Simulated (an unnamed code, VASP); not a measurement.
One calculation of AlZn, two programs

```
Al Zn
1.0
     2.85386    0.00000    0.00000
     0.00000    2.85386    0.00000
     0.00000    0.00000    3.74060
Al Zn
1 1
Direct
  0.50000 0.50000 0.50000
  0.00000 0.00000 0.00000
```

Alike in both runs: task single point; functional PBE; k mesh 6 × 6 × 6; occupations gaussian, width 0.1 eV; no spin polarisation.

|  | VASP | unnamed code |
| --- | --- | --- |
| version | VASP 6.6.1 | unnamed code |
| potentials or method | VASP PAW PBE potentials, release 64 (Al, Zn) | scalar-relativistic, plane waves, PAW |
| plane-wave cutoff (eV) | 520 | 420 |
| valence electrons in the cell | 15 | 15 |

```csv
,VASP,unnamed code,unnamed code less VASP
gap on the k mesh at the Fermi level (eV),none,none,-
pressure (GPa),3.7,3.6,-0.12
"traceless stress, the component that is largest in VASP (GPa)",4.04,4.03,-0.017
```

A gap of «none» marks a metal or a gap that the smearing closes.

The k mesh is coarse, so the values compare programs but aren't converged.

Time and hardware:

- unnamed code: 1 s of wall time on 1 thread of an Arm Neoverse V1, started by `dft run input.yaml --threads 1 --pin off --max-ram 2560MiB --backend cpu --events-out ev --progress --plain --runs-dir out`.

Each run was timed once on a host shared with other jobs, which can slow it. A run may also have computed things that aren't shown. The unnamed code was a development build. These times show the scale of the cost.
